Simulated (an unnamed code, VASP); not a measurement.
**One calculation of ZnO, two programs**

```
Zn O
1.0
     3.24940    0.00000    0.00000
    -1.62470    2.81406    0.00000
     0.00000    0.00000    5.20380
Zn O
2 2
Cartesian
  0.0000 1.8760 0.0000
  1.6247 0.9380 2.6019
  0.0000 1.8760 1.9931
  1.6247 0.9380 4.5950
```

Alike in both runs: task single point; functional r2SCAN; k mesh 6 × 6 × 4; occupations gaussian, width 0.1 eV; no spin polarisation.

|  | VASP | unnamed code |
| --- | --- | --- |
| version | VASP 6.6.1 | unnamed code |
| potentials or method | VASP PAW PBE potentials, release 64 (Zn, O_h) | scalar-relativistic, plane waves, PAW |
| plane-wave cutoff (eV) | 1480 | 500 |
| valence electrons in the cell | 36 | 36 |

The unnamed code gave:

```
gap on the k mesh at the Fermi level (eV)                     : 1.23
least direct gap on the mesh (eV)                             : 1.23
pressure (GPa)                                                : -1.1
traceless stress, the component that is largest in VASP (GPa) : -0.13
rms of the force components (eV/Å)                            : 0.035
```

What did VASP give for the same quantities?

gap on the k mesh at the Fermi level (eV): 1.23; least direct gap on the mesh (eV): 1.23; pressure (GPa): -0.1; traceless stress, the component that is largest in VASP (GPa): -0.16; rms of the force components (eV/Å): 0.037.

VASP's potentials were made for PBE, not for r2SCAN. Atom by atom the forces differ by 0.002 eV/Å (rms over components).

How long it took:

- unnamed code: 4.9 s of wall time on 2 threads of an Intel Xeon Platinum 8259CL (Skylake/Cascade Lake), started by `dft run input.yaml --threads 2 --pin off --max-ram 5120MiB --backend cpu --events-out ev --progress --plain --runs-dir out`.

Each run was timed once on a host shared with other jobs, which can slow it. A time includes anything else that the run computed. The unnamed code was a development build.
